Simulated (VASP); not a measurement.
# ErC3 (P-6m2) in VASP: single point with PBE

Aim: the single point of ErC3 with PBE.

Everything below comes from runs of VASP 6.6.1. Logs are shortened: lines on timing, memory, paths and dates and some standing lists are left out, and cuts for length are marked.

### Step 1. The cell of the first run

It takes space group P-6m2 (No. 187, hexagonal). The conventional cell has a = 3.426 Å, b = 3.426 Å, c = 6.095 Å, α = 90.00°, β = 90.00°, γ = 120.00°. Within 3.1 Å of Er (site symmetry -6m2) lie 2 C at 2.38 Å. Within 1.8 Å of C (site symmetry 3m) lie 1 C at 1.33 Å. Within 2.8 Å of C (site symmetry -6m2) lie 6 C at 2.09 Å.

The cell was generated, and may not be a known phase.

### Step 2. Single point, PBE

File INCAR:

```
SYSTEM = ErC3
PREC = Accurate ; ENCUT = 600
EDIFF = 1E-6 ; ISMEAR = 0
SIGMA = 0.2 ; LREAL = .FALSE.
LASPH = .TRUE. ; NELM = 200
ALGO = Normal ; ISIF = 2
LWAVE = .FALSE. ; LCHARG = .FALSE.
GGA = PE ; NBANDS = 25
GGA_COMPAT = .FALSE. ; LMAXMIX = 6
```

File KPOINTS:

```
regular mesh
0
G
  7 7 3
  0 0 0
```

File POSCAR:

```
ErC3
1.0
    3.4258674004      0.0000000000      0.0000000000
   -1.7129337002      2.9668881987      0.0000000000
    0.0000000000      0.0000000000      6.0948043773
Er C
1 3
Direct
    0.0000000000      0.0000000000      0.5000000000
    0.0000000000      0.0000000000      0.8905313057
    0.0000000000      0.0000000000      0.1094686943
    0.3333333333      0.6666666667      0.0000000000
```

Potentials or basis: VASP PAW PBE potentials, release 64 (Er, C).

On the command line:

```
> cat potpaw_PBE.64/Er/POTCAR potpaw_PBE.64/C/POTCAR > POTCAR
> mpirun -np 1 vasp_std > vasp.out
```

OUTCAR:

```text
SYSTEM = ErC3
   PREC = Accurate
   ENCUT = 600
   EDIFF = 1E-6
   ISMEAR = 0
   LREAL = .FALSE.
   LASPH = .TRUE.
   NELM = 200
   ISIF = 2
   GGA = PE

 ion  position               nearest neighbor table
   1  0.000  0.000  0.500-   2 2.38   3 2.38
   2  0.000  0.000  0.891-   3 1.33   1 2.38
   3  0.000  0.000  0.109-   2 1.33   1 2.38
   4  0.333  0.667  0.000-

  LATTYP: Found a hexagonal cell.
 ALAT       =     3.4258674004
 C/A-ratio  =     1.7790543722

  Lattice vectors:

 A1 = (   3.4258674004,   0.0000000000,   0.0000000000)
 A2 = (  -1.7129337002,   2.9668881987,   0.0000000000)
 A3 = (   0.0000000000,   0.0000000000,   6.0948043773)

Analysis of symmetry for initial positions (statically):
=====================================================================
 Subroutine PRICEL returns:
 Original cell was already a primitive cell.

 Routine SETGRP: Setting up the symmetry group for a
 hexagonal supercell.

 Subroutine GETGRP returns: Found 12 space group operations
 (whereof 12 operations were pure point group operations)
 out of a pool of 24 trial point group operations.

The static configuration has the point symmetry D_3h.

Analysis of symmetry for dynamics (positions and initial velocities):
=====================================================================
 Subroutine PRICEL returns:
 Original cell was already a primitive cell.

 Routine SETGRP: Setting up the symmetry group for a
 hexagonal supercell.

 Subroutine GETGRP returns: Found 12 space group operations
 (whereof 12 operations were pure point group operations)
 out of a pool of 24 trial point group operations.

The dynamic configuration has the point symmetry D_3h.

 Subroutine INISYM returns: Found 12 space group operations
 (whereof 12 operations are pure point group operations),
 and found     1 'primitive' translations

----------------------------------------------------------------------------------------

                                     Primitive cell

  volume of cell :      61.9486

  direct lattice vectors                    reciprocal lattice vectors
     3.425867400  0.000000000  0.000000000     0.291896878  0.168526741  0.000000000
    -1.712933700  2.966888199  0.000000000     0.000000000  0.337053483  0.000000000
     0.000000000  0.000000000  6.094804377     0.000000000  0.000000000  0.164074175

  length of vectors
     3.425867400  3.425867400  6.094804377     0.337053483  0.337053483  0.164074175

  position of ions in fractional coordinates (direct lattice)
     0.000000000  0.000000000  0.500000000
     0.000000000  0.000000000  0.890531306
     0.000000000  0.000000000  0.109468694
     0.333333333  0.666666667  0.000000000

  ion indices of the primitive-cell ions
   primitive index   ion index
                 1           1
                 2           2
                 3           3
                 4           4

----------------------------------------------------------------------------------------

 KPOINTS: regular mesh

Automatic generation of k-mesh.
 Grid dimensions read from file:
 generate k-points for:    7    7    3

 Generating k-lattice:

  Cartesian coordinates                     Fractional coordinates (reciprocal lattice)
     0.041699554  0.024075249  0.000000000     0.142857143  0.000000000  0.000000000
     0.000000000  0.048150498  0.000000000     0.000000000  0.142857143  0.000000000
     0.000000000  0.000000000  0.054691392     0.000000000  0.000000000  0.333333333

  Length of vectors
     0.048150498  0.048150498  0.054691392

  Shift w.r.t. Gamma in fractional coordinates (k-lattice)
     0.000000000  0.000000000  0.000000000

 Subroutine IBZKPT returns following result:
 ===========================================

 Found     16 irreducible k-points:

 Following reciprocal coordinates:
            Coordinates               Weight
  0.000000  0.000000  0.000000      1.000000
  0.142857  0.000000  0.000000      6.000000
  0.285714  0.000000  0.000000      6.000000
  0.428571  0.000000  0.000000      6.000000
  0.142857  0.142857  0.000000      6.000000
  0.285714  0.142857  0.000000     12.000000
[... 8 lines left out ...]
  0.428571  0.142857  0.333333     12.000000
  0.285714  0.285714  0.333333     12.000000
   k-points           NKPTS =     16   k-points in BZ     NKDIM =     16   number of bands    NBANDS=     25
   number of dos      NEDOS =    301   number of ions     NIONS =      4
   total plane-waves  NPLWV =  39200
   dimension x,y,z NGX =    28 NGY =   28 NGZ =   50
   dimension x,y,z NGXF=    56 NGYF=   56 NGZF=  100
   ions per type =               1   3
   NGX,Y,Z   is equivalent  to a cutoff of  13.59, 13.59, 13.64 a.u.
   NGXF,Y,Z  is equivalent  to a cutoff of  27.17, 27.17, 27.28 a.u.
 SYSTEM =  ErC3
   PREC   = accura    normal or accurate (medium, high low for compatibility)
   ISTART =      0    job   : 0-new  1-cont  2-samecut
   ICHARG =      2    charge: 1-file 2-atom 10-const
   ISPIN  =      1    spin polarized calculation?
   LNONCOLLINEAR =      F non collinear calculations
   LSORBIT =      F    spin-orbit coupling
   LASPH  =      T    aspherical Exc in radial PAW
   ENCUT  =  600.0 eV  44.10 Ry    6.64 a.u.   6.84  6.84 12.17*2*pi/ulx,y,z
   NELM   =    200;   NELMIN=  2; NELMDL= -5     # of ELM steps
   EDIFF  = 0.1E-05   stopping-criterion for ELM
   LREAL  =      F    real-space projection
   EDIFFG = 0.1E-04   stopping-criterion for IOM
   NSW    =      0    number of steps for IOM
   IBRION =     -1    ionic relax: 0-MD 1-quasi-New 2-CG
   NFREE  =      0    steps in history (QN), initial steepest desc. (CG)
   ISIF   =      2    stress and relaxation
   ISYM   =      2    0-nonsym 1-usesym 2-fastsym
   POTIM  = 0.5000    time-step for ionic-motion
   TEBEG  =    0.0;   TEEND  =   0.0 temperature during run
   PSTRESS=    0.0 pullay stress
   NELECT =      34.0000    total number of electrons
   NUPDOWN=      -1.0000    fix difference up-down
   EMIN   =  10.00;   EMAX   =-10.00  energy-range for DOS
   EFERMI =   0.00;   METHOD = LEGACY
   ISMEAR =     0;   SIGMA  =   0.20  broadening in eV -4-tet -1-fermi 0-gaus
   EFERMI_NEDOS =   21; number of points for ismear=-14 and -15
   IALGO  =     38    algorithm
   IMIX   =      4    mixing-type and parameters
     AMIX     =   0.40;   BMIX     =  1.00
     AMIX_MAG =   1.60;   BMIX_MAG =  1.00
  volume/ion in A,a.u.               =      15.49       104.51
  Fermi-wavevector in a.u.,A,eV,Ry     =   1.340368  2.532928 24.444032  1.796586
  Thomas-Fermi vector in A             =   2.468686
   LORBIT       =      0    0 simple, 1 ext, 2 COOP (PROOUT), +10 PAW based schemes
   GGA     = PE    functional components
   LHFCALC =     F    Hartree Fock is set to
   AEXX    =    0.0000 exact exchange contribution
   IVDW    =     0    specifies the selected vdW correction
   LEPSILON=     F    determine dielectric tensor
   LRPA    =     F    only Hartree local field effects (RPA)
 non-spin polarized calculation
 Gauss-broadening in eV      SIGMA  =   0.20
  energy-cutoff  :      600.00
  volume of cell :       61.95
 maximum number of plane-waves:      2086
 NGX is ok and might be reduce to    28

 number of electron      34.0000006 magnetization

 Free energy of the ion-electron system (eV)
  ---------------------------------------------------
  ext. energy  EPLUGINS =         0.00000000
  ---------------------------------------------------
  free energy    TOTEN  =       -23.39270935 eV

  energy without entropy =      -23.01138150  energy(sigma->0) =      -23.20204542

 E-fermi :   2.7131     XC(G=0): -10.0953

 val. band max:        2.7121811322   @ k =   0.2857   0.1429   0.3333
 cond. band min:       2.7221366994   @ k =   0.4286   0.0000   0.0000
 fundamental gap:      0.0099555672
 Fermi energy:         2.7131172943

 k-point     1 :       0.0000    0.0000    0.0000
  band No.  band energies     occupation
      1     -45.3386      2.00000
      2     -19.6693      2.00000
      3     -19.4488      2.00000
      4     -19.4488      2.00000
      5     -13.7425      2.00000
      6      -4.3073      2.00000
[... 17 lines left out ...]
     24       6.2630      0.00000
     25       6.2630      0.00000

 k-point     2 :       0.1429    0.0000    0.0000
  band No.  band energies     occupation
      1     -45.3298      2.00000
      2     -19.6491      2.00000
      3     -19.5825      2.00000
      4     -19.4788      2.00000
      5     -13.5544      2.00000
      6      -4.5572      2.00000
[... 17 lines left out ...]
     24       6.3825      0.00000
     25       6.8164      0.00000

 k-point     3 :       0.2857    0.0000    0.0000
  band No.  band energies     occupation
      1     -45.3099      2.00000
      2     -19.8703      2.00000
      3     -19.6033      2.00000
      4     -19.5453      2.00000
      5     -13.0547      2.00000
      6      -6.3155      2.00000
[... 17 lines left out ...]
     24       6.7809      0.00000
     25       8.3250      0.00000

 k-point     4 :       0.4286    0.0000    0.0000
  band No.  band energies     occupation
      1     -45.2939      2.00000
      2     -20.0900      2.00000
      3     -19.5979      2.00000
      4     -19.5663      2.00000
      5     -12.5219      2.00000
      6      -7.5588      2.00000
[... 17 lines left out ...]
     24       7.8442      0.00000
     25       9.2747      0.00000

 k-point     5 :       0.1429    0.1429    0.0000
  band No.  band energies     occupation
      1     -45.3154      2.00000
      2     -19.7734      2.00000
      3     -19.6161      2.00000
      4     -19.5466      2.00000
      5     -13.2078      2.00000
      6      -5.8287      2.00000
[... 17 lines left out ...]
     24       6.6174      0.00000
     25       7.9180      0.00000

 k-point     6 :       0.2857    0.1429    0.0000
  band No.  band energies     occupation
      1     -45.2974      2.00000
      2     -19.9885      2.00000
      3     -19.6444      2.00000
      4     -19.5746      2.00000
      5     -12.6641      2.00000
      6      -7.1661      2.00000
[... 17 lines left out ...]
     24       7.9812      0.00000
     25       9.4201      0.00000
[... 169 lines left out ...]
 k-point    13 :       0.1429    0.1429    0.3333
  band No.  band energies     occupation
      1     -45.3154      2.00000
      2     -19.7732      2.00000
      3     -19.6235      2.00000
      4     -19.5465      2.00000
      5     -13.1464      2.00000
      6      -5.8374      2.00000
[... 17 lines left out ...]
     24       6.6814      0.00000
     25       7.7455      0.00000

 k-point    14 :       0.2857    0.1429    0.3333
  band No.  band energies     occupation
      1     -45.2974      2.00000
      2     -19.9882      2.00000
      3     -19.6443      2.00000
      4     -19.5804      2.00000
      5     -12.6087      2.00000
      6      -7.1815      2.00000
[... 17 lines left out ...]
     24       7.5534      0.00000
     25       8.6764      0.00000

 k-point    15 :       0.4286    0.1429    0.3333
  band No.  band energies     occupation
      1     -45.2894      2.00000
      2     -20.0799      2.00000
      3     -19.6885      2.00000
      4     -19.5611      2.00000
      5     -12.2988      2.00000
      6      -7.7882      2.00000
[... 17 lines left out ...]
     24       7.6766      0.00000
     25       9.1118      0.00000

 k-point    16 :       0.2857    0.2857    0.3333
  band No.  band energies     occupation
      1     -45.2874      2.00000
      2     -19.9909      2.00000
      3     -19.8177      2.00000
      4     -19.5564      2.00000
      5     -12.2294      2.00000
      6      -7.7872      2.00000
[... 17 lines left out ...]
     24       7.0697      0.00000
     25       9.2678      0.00000

------------------------ aborting loop because EDIFF is reached ----------------------------------------

  FORCE on cell =-STRESS in cart. coord.  units (eV):
  Direction    XX          YY          ZZ          XY          YZ          ZX
  --------------------------------------------------------------------------------------
  -------------------------------------------------------------------------------------
  Total        0.2939849      0.2939849     -0.2978311      0.0000000      0.0000000      0.0000000
  in kB        7.6033351      7.6033351     -7.7028101      0.0000000      0.0000000      0.0000000
  external PRESSURE =       2.5012867 kB  Pullay stress =       0.0000000 kB

 VOLUME and BASIS-vectors are now :
 -----------------------------------------------------------------------------
  energy-cutoff  :      600.00
  volume of cell :       61.95
      direct lattice vectors                 reciprocal lattice vectors
     3.425867400  0.000000000  0.000000000     0.291896878  0.168526741  0.000000000
    -1.712933700  2.966888199  0.000000000     0.000000000  0.337053483  0.000000000
     0.000000000  0.000000000  6.094804377     0.000000000  0.000000000  0.164074175

 POSITION                                       TOTAL-FORCE (eV/Angst)
 -----------------------------------------------------------------------------------
      0.00000      0.00000      3.04740         0.000000     -0.000000      0.000000
      0.00000      0.00000      5.42761        -0.000000      0.000000     -0.021441
      0.00000      0.00000      0.66719        -0.000000      0.000000      0.021441
     -0.00000      1.97793      0.00000        -0.000000      0.000000      0.000000
 -----------------------------------------------------------------------------------
    total drift:                                0.000001     -0.000000     -0.000000

  FREE ENERGIE OF THE ION-ELECTRON SYSTEM (eV)
  ---------------------------------------------------
  free  energy   TOTEN  =       -23.3927093455 eV

  energy  without entropy=      -23.0113815030  energy(sigma->0) =      -23.20204542
```

Run time: 3 min. Hardware: 1 thread of Intel Xeon (Emerald Rapids), shared host; peak memory 0.21 GiB.

What came out:

```yaml
Free_energy: -23.3927 eV
Pressure: 0.3 GPa
Largest_force: 0.021 eV/Å
Band_gap_on_the_k_mesh: zero (bands 17 and 18 overlap by 0.08 eV)
```

Forces in eV/Å, atoms in the order of the input:
```
Er   0.000  0.000  0.000
C    0.000  0.000 -0.021
C    0.000  0.000  0.021
C    0.000  0.000  0.000
```

Stress tensor (GPa, compression positive):
```
 0.76  0.00  0.00
 0.00  0.76  0.00
 0.00  0.00 -0.77
```

Caveat: spin-orbit coupling is left out, which moves the levels of the heavy elements; semilocal functionals describe open f shells poorly, which spoils levels, moments and volumes.
